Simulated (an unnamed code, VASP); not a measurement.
**One calculation of Al2O3, two programs**

```
CELL_PARAMETERS angstrom
-7.21183 12.49125 0.00000
-14.42365 0.00000 0.00000
-2.40394 1.38792 4.37421
ATOMIC_POSITIONS crystal
Al 0.11737 0.11737 0.94366
Al 0.04930 0.04930 0.55634
Al 0.28404 0.28404 0.44366
Al 0.21596 0.21596 0.05634
Al 0.11737 0.45070 0.94366
Al 0.04930 0.38263 0.55634
Al 0.28404 0.61737 0.44366
Al 0.21596 0.54930 0.05634
Al 0.11737 0.78404 0.94366
Al 0.04930 0.71596 0.55634
Al 0.28404 0.95070 0.44366
Al 0.21596 0.88263 0.05634
Al 0.45070 0.11737 0.94366
Al 0.38263 0.04930 0.55634
Al 0.61737 0.28404 0.44366
Al 0.54930 0.21596 0.05634
Al 0.45070 0.45070 0.94366
Al 0.38263 0.38263 0.55634
Al 0.61737 0.61737 0.44366
Al 0.54930 0.54930 0.05634
Al 0.45070 0.78404 0.94366
Al 0.38263 0.71596 0.55634
Al 0.61737 0.95070 0.44366
Al 0.54930 0.88263 0.05634
Al 0.78404 0.11737 0.94366
Al 0.71596 0.04930 0.55634
Al 0.95070 0.28404 0.44366
Al 0.88263 0.21596 0.05634
Al 0.78404 0.45070 0.94366
Al 0.71596 0.38263 0.55634
Al 0.95070 0.61737 0.44366
Al 0.88263 0.54930 0.05634
Al 0.78404 0.78404 0.94366
Al 0.71596 0.71596 0.55634
Al 0.95070 0.95070 0.44366
Al 0.88263 0.88263 0.05634
O 0.08333 0.18538 0.25000
O 0.14795 0.01872 0.75000
O 0.18538 0.31462 0.25000
O 0.31462 0.08333 0.25000
O 0.01872 0.25000 0.75000
O 0.25000 0.14795 0.75000
O 0.08333 0.51872 0.25000
O 0.14795 0.35205 0.75000
O 0.18538 0.64795 0.25000
O 0.31462 0.41667 0.25000
O 0.01872 0.58333 0.75000
O 0.25000 0.48128 0.75000
O 0.08333 0.85205 0.25000
O 0.14795 0.68538 0.75000
O 0.18538 0.98128 0.25000
O 0.31462 0.75000 0.25000
O 0.01872 0.91667 0.75000
O 0.25000 0.81462 0.75000
O 0.41667 0.18538 0.25000
O 0.48128 0.01872 0.75000
O 0.51872 0.31462 0.25000
O 0.64795 0.08333 0.25000
O 0.35205 0.25000 0.75000
O 0.58333 0.14795 0.75000
O 0.41667 0.51872 0.25000
O 0.48128 0.35205 0.75000
O 0.51872 0.64795 0.25000
O 0.64795 0.41667 0.25000
O 0.35205 0.58333 0.75000
O 0.58333 0.48128 0.75000
O 0.41667 0.85205 0.25000
O 0.48128 0.68538 0.75000
O 0.51872 0.98128 0.25000
O 0.64795 0.75000 0.25000
O 0.35205 0.91667 0.75000
O 0.58333 0.81462 0.75000
O 0.75000 0.18538 0.25000
O 0.81462 0.01872 0.75000
O 0.85205 0.31462 0.25000
O 0.98128 0.08333 0.25000
O 0.68538 0.25000 0.75000
O 0.91667 0.14795 0.75000
O 0.75000 0.51872 0.25000
O 0.81462 0.35205 0.75000
O 0.85205 0.64795 0.25000
O 0.98128 0.41667 0.25000
O 0.68538 0.58333 0.75000
O 0.91667 0.48128 0.75000
O 0.75000 0.85205 0.25000
O 0.81462 0.68538 0.75000
O 0.85205 0.98128 0.25000
O 0.98128 0.75000 0.25000
O 0.68538 0.91667 0.75000
O 0.91667 0.81462 0.75000
```

Alike in both runs: functional PBE; k mesh 1 × 1 × 2; no spin polarisation.

The unnamed code relaxed the structure, and its values are those at the end. VASP's run is a single point on that final structure, the one shown.

|  | VASP | unnamed code |
| --- | --- | --- |
| version | VASP 6.6.1 | unnamed code |
| potentials or method | VASP PAW PBE potentials, release 64 (Al, O), cutoff 600 eV | plane-wave PAW DFT |
| occupations | gaussian, width 0.01 eV | fixed |
| valence electrons in the cell | 432 | 432 |

The unnamed code gave:

| Item | Value |
| --- | --- |
| gap on the k mesh at the Fermi level (eV) | 5.86 |
| rms of the force components (eV/Å) | 0.007 |

Q: Estimate VASP's values.

A: gap on the k mesh at the Fermi level (eV): 5.85; rms of the force components (eV/Å): 0.009.

The k mesh is coarse, so the values compare programs but aren't converged.

Run times:

- unnamed code: 5.5 s of wall time on 8 threads of an Intel Xeon 6975P-C (Granite Rapids), started by `dft run input.yaml --threads 8 --pin off --max-ram 18841MiB --backend cpu --events-out ev --progress --plain --runs-dir out`.

Each time is that of a single run on a host shared with other jobs, which can slow it. The unnamed code's time covers its whole relaxation, of 2 steps. The unnamed code was a development build. These times show the scale of the cost.
